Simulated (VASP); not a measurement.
A run of VASP 6.6.1:

Contents of INCAR:

```
PREC = Accurate
ENCUT = 500
EDIFF = 1E-6
ISMEAR = 0
SIGMA = 0.15
LREAL = False
LASPH = True
NELM = 120
ALGO = Normal
ISIF = 2
LWAVE = False
LCHARG = True
GGA = PS
LELF = True
LVHAR = True
NBANDS = 12
GGA_COMPAT = False
```

File KPOINTS:

```
regular mesh
0
Gamma
  20 20 20
```

File POSCAR:

```
Nb
1.0
    0.0000000000      2.1150000000      2.0832750000
    2.1150000000      0.0000000000      2.0832750000
    2.1150000000      2.1150000000      0.0000000000
Nb
1
Direct
    0.0000000000      0.0000000000      0.0000000000
```

Potentials or basis: VASP PAW PBE potentials, release 64 (Nb_sv).

Launch:

```sh
$ cat potpaw_PBE.64/Nb_sv/POTCAR > POTCAR
$ mpirun -np 1 vasp_std > vasp.out
```

Hardware: 1 thread of Intel(R) Xeon(R) Processor (Emerald Rapids) (shared host).

Estimate the wall time of this run.

Run time: 120 s on 1 thread of Intel(R) Xeon(R) Processor (Emerald Rapids), on a shared host, peak memory 0.25 GiB. Counts: scf iterations 11, k points 641.
